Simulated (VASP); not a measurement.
# C (Fd-3m) in VASP: single point with PBEsol

Aim: the single point of C with PBEsol.

Program: VASP 6.6.1. These are calculated values, not measurements. Logs are shortened: lines on timing, memory, paths and dates and some standing lists are left out, and cuts for length are marked.

### Step 1. The cell of the first run

Symmetry: Fd-3m, No. 227, cubic system. Conventional cell: a = 3.554 Å, b = 3.554 Å, c = 3.554 Å, α = 90.00°, β = 90.00°, γ = 90.00°. Within 2.1 Å of C (site symmetry -43m) lie 4 C at 1.54 Å.

### Step 2. Single point, PBEsol

INCAR reads:

```
SYSTEM = C
PREC = Accurate ; ENCUT = 1300
EDIFF = 1E-6 ; ISMEAR = 0
SIGMA = 0.02 ; LREAL = .False.
LASPH = .True. ; NELM = 120
ALGO = Normal ; ISIF = 2
LWAVE = .False. ; LCHARG = .False.
GGA = PS ; NBANDS = 11
GGA_COMPAT = .False.
```

KPOINTS reads:

```
Automatic mesh
0
Gamma
  12 12 12
  0 0 0
```

POSCAR reads:

```
C
1.0
    0.0000000000      1.7769210200      1.7769210200
    1.7769210200      0.0000000000      1.7769210200
    1.7769210200      1.7769210200      0.0000000000
C
2
Direct
    0.5000000000      0.5000000000      0.5000000000
    0.7500000000      0.7500000000      0.7500000000
```

Potentials or basis: VASP PAW PBE potentials, release 64 (C_h).

The run is started by

```
$ cat potpaw_PBE.64/C_h/POTCAR > POTCAR
$ mpirun -np 1 vasp_std > vasp.out
```

OUTCAR:

```text
SYSTEM = C
   PREC = Accurate
   ENCUT = 1300
   EDIFF = 1E-6
   ISMEAR = 0
   LREAL = .False.
   LASPH = .True.
   NELM = 120
   ISIF = 2
   GGA = PS

 ion  position               nearest neighbor table
   1  0.500  0.500  0.500-
   2  0.750  0.750  0.750-

  LATTYP: Found a face centered cubic cell.
 ALAT       =     3.5538420400

  Lattice vectors:

 A1 = (   0.0000000000,   1.7769210200,   1.7769210200)
 A2 = (   1.7769210200,   0.0000000000,   1.7769210200)
 A3 = (   1.7769210200,   1.7769210200,   0.0000000000)

Analysis of symmetry for initial positions (statically):
=====================================================================
 Subroutine PRICEL returns:
 Original cell was already a primitive cell.

 Routine SETGRP: Setting up the symmetry group for a
 face centered cubic supercell.

 Subroutine GETGRP returns: Found 48 space group operations
 (whereof 24 operations were pure point group operations)
 out of a pool of 48 trial point group operations.

The static configuration has the point symmetry T_d .
 The point group associated with its full space group is O_h .

Analysis of symmetry for dynamics (positions and initial velocities):
=====================================================================
 Subroutine PRICEL returns:
 Original cell was already a primitive cell.

 Routine SETGRP: Setting up the symmetry group for a
 face centered cubic supercell.

 Subroutine GETGRP returns: Found 48 space group operations
 (whereof 24 operations were pure point group operations)
 out of a pool of 48 trial point group operations.

The dynamic configuration has the point symmetry T_d .
 The point group associated with its full space group is O_h .

 Subroutine INISYM returns: Found 48 space group operations
 (whereof 24 operations are pure point group operations),
 and found     1 'primitive' translations

----------------------------------------------------------------------------------------

                                     Primitive cell

  volume of cell :      11.2211

  direct lattice vectors                    reciprocal lattice vectors
     0.000000000  1.776921020  1.776921020    -0.281385607  0.281385607  0.281385607
     1.776921020  0.000000000  1.776921020     0.281385607 -0.281385607  0.281385607
     1.776921020  1.776921020  0.000000000     0.281385607  0.281385607 -0.281385607

  length of vectors
     2.512945806  2.512945806  2.512945806     0.487374168  0.487374168  0.487374168

  position of ions in fractional coordinates (direct lattice)
     0.500000000  0.500000000  0.500000000
     0.750000000  0.750000000  0.750000000

  ion indices of the primitive-cell ions
   primitive index   ion index
                 1           1
                 2           2

----------------------------------------------------------------------------------------

 KPOINTS: Automatic mesh

Automatic generation of k-mesh.
 Grid dimensions read from file:
 generate k-points for:   12   12   12

 Generating k-lattice:

  Cartesian coordinates                     Fractional coordinates (reciprocal lattice)
    -0.023448801  0.023448801  0.023448801     0.083333333  0.000000000  0.000000000
     0.023448801 -0.023448801  0.023448801     0.000000000  0.083333333  0.000000000
     0.023448801  0.023448801 -0.023448801     0.000000000  0.000000000  0.083333333

  Length of vectors
     0.040614514  0.040614514  0.040614514

  Shift w.r.t. Gamma in fractional coordinates (k-lattice)
     0.000000000  0.000000000  0.000000000

 Subroutine IBZKPT returns following result:
 ===========================================

 Found     72 irreducible k-points:

 Following reciprocal coordinates:
            Coordinates               Weight
  0.000000  0.000000  0.000000      1.000000
  0.083333  0.000000  0.000000      8.000000
  0.166667  0.000000  0.000000      8.000000
  0.250000  0.000000  0.000000      8.000000
  0.333333  0.000000  0.000000      8.000000
  0.416667  0.000000  0.000000      8.000000
[... 16 lines left out ...]
  0.500000  0.166667  0.000000     24.000000
 -0.416667  0.166667  0.000000     24.000000
 [... further k-points ...]
   k-points           NKPTS =     72   k-points in BZ     NKDIM =     72   number of bands    NBANDS=     11
   number of dos      NEDOS =    301   number of ions     NIONS =      2
   total plane-waves  NPLWV =  27000
   dimension x,y,z NGX =    30 NGY =   30 NGZ =   30
   dimension x,y,z NGXF=    60 NGYF=   60 NGZF=   60
   ions per type =               2
   NGX,Y,Z   is equivalent  to a cutoff of  19.85, 19.85, 19.85 a.u.
   NGXF,Y,Z  is equivalent  to a cutoff of  39.69, 39.69, 39.69 a.u.
 SYSTEM =  C
   PREC   = accura    normal or accurate (medium, high low for compatibility)
   ISTART =      0    job   : 0-new  1-cont  2-samecut
   ICHARG =      2    charge: 1-file 2-atom 10-const
   ISPIN  =      1    spin polarized calculation?
   LNONCOLLINEAR =      F non collinear calculations
   LSORBIT =      F    spin-orbit coupling
   LASPH  =      T    aspherical Exc in radial PAW
   ENCUT  = 1300.0 eV  95.55 Ry    9.77 a.u.   7.39  7.39  7.39*2*pi/ulx,y,z
   NELM   =    120;   NELMIN=  2; NELMDL= -5     # of ELM steps
   EDIFF  = 0.1E-05   stopping-criterion for ELM
   LREAL  =      F    real-space projection
   EDIFFG = 0.1E-04   stopping-criterion for IOM
   NSW    =      0    number of steps for IOM
   IBRION =     -1    ionic relax: 0-MD 1-quasi-New 2-CG
   NFREE  =      0    steps in history (QN), initial steepest desc. (CG)
   ISIF   =      2    stress and relaxation
   ISYM   =      2    0-nonsym 1-usesym 2-fastsym
   POTIM  = 0.5000    time-step for ionic-motion
   TEBEG  =    0.0;   TEEND  =   0.0 temperature during run
   PSTRESS=    0.0 pullay stress
   NELECT =       8.0000    total number of electrons
   NUPDOWN=      -1.0000    fix difference up-down
   EMIN   =  10.00;   EMAX   =-10.00  energy-range for DOS
   EFERMI =   0.00;   METHOD = LEGACY
   ISMEAR =     0;   SIGMA  =   0.02  broadening in eV -4-tet -1-fermi 0-gaus
   EFERMI_NEDOS =   21; number of points for ismear=-14 and -15
   IALGO  =     38    algorithm
   IMIX   =      4    mixing-type and parameters
     AMIX     =   0.40;   BMIX     =  1.00
     AMIX_MAG =   1.60;   BMIX_MAG =  1.00
  volume/ion in A,a.u.               =       5.61        37.86
  Fermi-wavevector in a.u.,A,eV,Ry     =   1.462492  2.763708 29.101251  2.138882
  Thomas-Fermi vector in A             =   2.578699
   LORBIT       =      0    0 simple, 1 ext, 2 COOP (PROOUT), +10 PAW based schemes
   GGA     = PS    functional components
   LHFCALC =     F    Hartree Fock is set to
   AEXX    =    0.0000 exact exchange contribution
   IVDW    =     0    specifies the selected vdW correction
   LEPSILON=     F    determine dielectric tensor
   LRPA    =     F    only Hartree local field effects (RPA)
 non-spin polarized calculation
 Gauss-broadening in eV      SIGMA  =   0.02
  energy-cutoff  :     1300.00
  volume of cell :       11.22
 maximum number of plane-waves:      1243
 NGX is ok and might be reduce to    30
   NGX = 15   NGY = 15   NGZ = 15

 number of electron       8.0000000 magnetization

 Free energy of the ion-electron system (eV)
  ---------------------------------------------------
  ext. energy  EPLUGINS =         0.00000000
  ---------------------------------------------------
  free energy    TOTEN  =       -19.27732310 eV

  energy without entropy =      -19.27732310  energy(sigma->0) =      -19.27732310

 E-fermi :  11.2458     XC(G=0): -13.6283

 val. band max:       11.0889895701   @ k =   0.0000   0.0000   0.0000
 cond. band min:      15.1542336388   @ k =   0.3333   0.3333   0.0000
 fundamental gap:      4.0652440688
 Fermi energy:        11.2458498558

 k-point     1 :       0.0000    0.0000    0.0000
  band No.  band energies     occupation
      1     -10.5763      2.00000
      2      11.0890      2.00000
      3      11.0890      2.00000
      4      11.0890      2.00000
      5      16.6637      0.00000
      6      16.6637      0.00000
      7      16.6637      0.00000
      8      24.7115      0.00000
      9      30.1925      0.00000
     10      37.6449      0.00000
     11      37.6449      0.00000

 k-point     2 :       0.0833    0.0000    0.0000
  band No.  band energies     occupation
      1     -10.3822      2.00000
      2       9.8447      2.00000
      3      10.7599      2.00000
      4      10.7599      2.00000
      5      17.0944      0.00000
      6      17.0944      0.00000
      7      17.3952      0.00000
      8      24.8576      0.00000
      9      30.5195      0.00000
     10      35.4151      0.00000
     11      35.4151      0.00000

 k-point     3 :       0.1667    0.0000    0.0000
  band No.  band energies     occupation
      1      -9.8017      2.00000
      2       7.2840      2.00000
      3      10.0479      2.00000
      4      10.0479      2.00000
      5      18.0253      0.00000
      6      18.0253      0.00000
      7      18.5164      0.00000
      8      25.2726      0.00000
      9      31.2041      0.00000
     10      33.7977      0.00000
     11      33.7977      0.00000
[... 267 lines left out ...]
 k-point    23 :       0.5000    0.1667    0.0000
  band No.  band energies     occupation
      1      -4.7356      2.00000
      2      -1.0805      2.00000
      3       6.0429      2.00000
      4       7.0602      2.00000
      5      18.1175      0.00000
      6      21.8302      0.00000
      7      22.4381      0.00000
      8      25.3600      0.00000
      9      31.1378      0.00000
     10      34.9633      0.00000
     11      37.6526      0.00000

 k-point    24 :      -0.4167    0.1667    0.0000
  band No.  band energies     occupation
      1      -4.2846      2.00000
      2      -1.6191      2.00000
      3       5.5460      2.00000
      4       7.4465      2.00000
      5      18.5605      0.00000
      6      21.3343      0.00000
      7      22.4102      0.00000
      8      26.5571      0.00000
      9      30.4328      0.00000
     10      35.2143      0.00000
     11      35.6885      0.00000

 [... further k-points ...]

------------------------ aborting loop because EDIFF is reached ----------------------------------------

  FORCE on cell =-STRESS in cart. coord.  units (eV):
  Direction    XX          YY          ZZ          XY          YZ          ZX
  --------------------------------------------------------------------------------------
  -------------------------------------------------------------------------------------
  Total        0.0081063      0.0081063      0.0081063      0.0000000      0.0000000     -0.0000000
  in kB        1.1574457      1.1574457      1.1574457      0.0000000      0.0000000     -0.0000000
  external PRESSURE =       1.1574457 kB  Pullay stress =       0.0000000 kB

 VOLUME and BASIS-vectors are now :
 -----------------------------------------------------------------------------
  energy-cutoff  :     1300.00
  volume of cell :       11.22
      direct lattice vectors                 reciprocal lattice vectors
     0.000000000  1.776921020  1.776921020    -0.281385607  0.281385607  0.281385607
     1.776921020  0.000000000  1.776921020     0.281385607 -0.281385607  0.281385607
     1.776921020  1.776921020  0.000000000     0.281385607  0.281385607 -0.281385607

 POSITION                                       TOTAL-FORCE (eV/Angst)
 -----------------------------------------------------------------------------------
      1.77692      1.77692      1.77692        -0.000000     -0.000000     -0.000000
      2.66538      2.66538      2.66538         0.000000      0.000000      0.000000
 -----------------------------------------------------------------------------------
    total drift:                                0.000000     -0.000000     -0.000000

  FREE ENERGIE OF THE ION-ELECTRON SYSTEM (eV)
  ---------------------------------------------------
  free  energy   TOTEN  =       -19.2773230983 eV

  energy  without entropy=      -19.2773230983  energy(sigma->0) =      -19.27732310
```

It took 33 s on 1 thread of Intel Xeon Platinum 8175M at 2.50GHz (Skylake/Cascade Lake), shared host; peak memory 0.17 GiB.

What came out:

* Free energy: -19.2773 eV
* Pressure: 0.1 GPa
* Band gap on the k mesh: 4.07 eV (least direct gap 5.57 eV)

Levels at points of the mesh, in eV from the valence-band top:
| k point | band 1 | band 2 | band 3 | band 4 | band 5 | band 6 | band 7 | band 8 | band 9 |
| --- | --- | --- | --- | --- | --- | --- | --- | --- | --- |
| (0.00, 0.00, 0.00) | -21.67 | 0.00 | 0.00 | 0.00 | 5.57 | 5.57 | 5.57 | 13.62 | 19.10 |
| (0.50, 0.00, 0.00) | -15.77 | -13.58 | -2.84 | -2.84 | 8.43 | 8.43 | 8.99 | 15.59 | 21.80 |
| (0.50, 0.50, 0.00) | -12.85 | -12.85 | -6.40 | -6.40 | 4.63 | 4.63 | 16.95 | 16.95 | 23.28 |

Caveat: the PAW data sets were made with another functional, which shifts forces and pressure a little. A k mesh can miss the band edges.
